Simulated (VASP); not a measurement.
Input of a VASP 6.6.1 run:

File INCAR:

```
SYSTEM = Nd3BeCl
  PREC = Accurate
  ENCUT = 600
  EDIFF = 1E-6
  ISMEAR = 0
  SIGMA = 0.1
  LREAL = .False.
  LASPH = .True.
  NELM = 200
  ALGO = Normal
  ISIF = 2
  LWAVE = .False.
  LCHARG = .False.
  GGA = PE
  NBANDS = 29
  GGA_COMPAT = .False.
  LMAXMIX = 6
```

The input KPOINTS:

```
Automatic mesh
0
Gamma
  4 4 4
  0 0 0
```

Contents of POSCAR:

```
Nd3BeCl
1.0
    5.2817461804      0.0000000000      0.0000000000
    0.0000000000      5.2817461804      0.0000000000
    0.0000000000      0.0000000000      5.2817461804
Nd Be Cl
3 1 1
Direct
    0.0000000000      0.5000000000      0.5000000000
    0.5000000000      0.0000000000      0.5000000000
    0.5000000000      0.5000000000      0.0000000000
    0.0000000000      0.0000000000      0.0000000000
    0.5000000000      0.5000000000      0.5000000000
```

Potentials or basis: VASP PAW PBE potentials, release 64 (Nd_3, Be, Cl), 4f in core.

The run is started by

```bash
$ cat potpaw_PBE.64/Nd_3/POTCAR potpaw_PBE.64/Be/POTCAR potpaw_PBE.64/Cl/POTCAR > POTCAR
$ mpirun -np 1 vasp_std > vasp.out
```

Task: Predict the pressure.

Result: 0.4 GPa.

Task: What does it give for the band gap on the k mesh?

Result: Zero (bands 21 and 22 overlap by 1.18 eV).

Caveat: spin-orbit coupling is left out, which moves the levels of the heavy elements; the 4f electrons are frozen in the core, so they carry no moment and show no levels; the run has no spin polarisation. Spin polarisation is off, so any magnetic state and its effect on volume and gap are missing.

Timing: the PBE single point behind this (5 atoms in its input) took 26 s of wall time on one MPI rank of Intel Xeon 6975P-C (Granite Rapids). The host was shared with other jobs.
